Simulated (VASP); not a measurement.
Input of a VASP 6.6.1 run:

File INCAR:

```
PREC     = Accurate       # precision mode
ENCUT    = 600            # plane-wave cutoff, eV
EDIFF    = 1E-6           # SCF threshold, eV
ISMEAR   = -1             # smearing method
SIGMA    = 0.03           # smearing width, eV
LREAL    = F              # projectors in reciprocal space
LASPH    = T              # aspherical terms in the spheres
NELM     = 120            # most SCF steps
ALGO     = Normal         # electronic algorithm
ISIF     = 2              # what is computed and relaxed
LWAVE    = F              # write WAVECAR
LCHARG   = F              # write CHGCAR
GGA      = CA             # functional
NBANDS   = 9              # bands
GGA_COMPAT= F
```

The input KPOINTS:

```
Automatic mesh
0
Gamma
  16 16 16
```

File POSCAR:

```
O
1.0
    0.0000000000      1.5863868670      1.5863868670
    1.5863868670      0.0000000000      1.5863868670
    1.5863868670      1.5863868670      0.0000000000
O
1
Direct
    0.0000000000      0.0000000000      0.0000000000
```

Potentials or basis: VASP PAW LDA potentials, release 64 (O).

Run with:

```bash
$ cat potpaw_LDA.64/O/POTCAR > POTCAR
$ mpirun -np 1 vasp_std > vasp.out
```

(1) Estimate the pressure.

(2) What does it give for the band gap on the k mesh?

## Answers

(1) -16.6 GPa.

(2) zero (bands 3 and 4 overlap by 3.42 eV).

Caveat: the cell stands under tension.

The LDA single point behind this took 3.8 s on one MPI rank of Intel Xeon 6975P-C (Granite Rapids). The host was shared, so the time is rough.
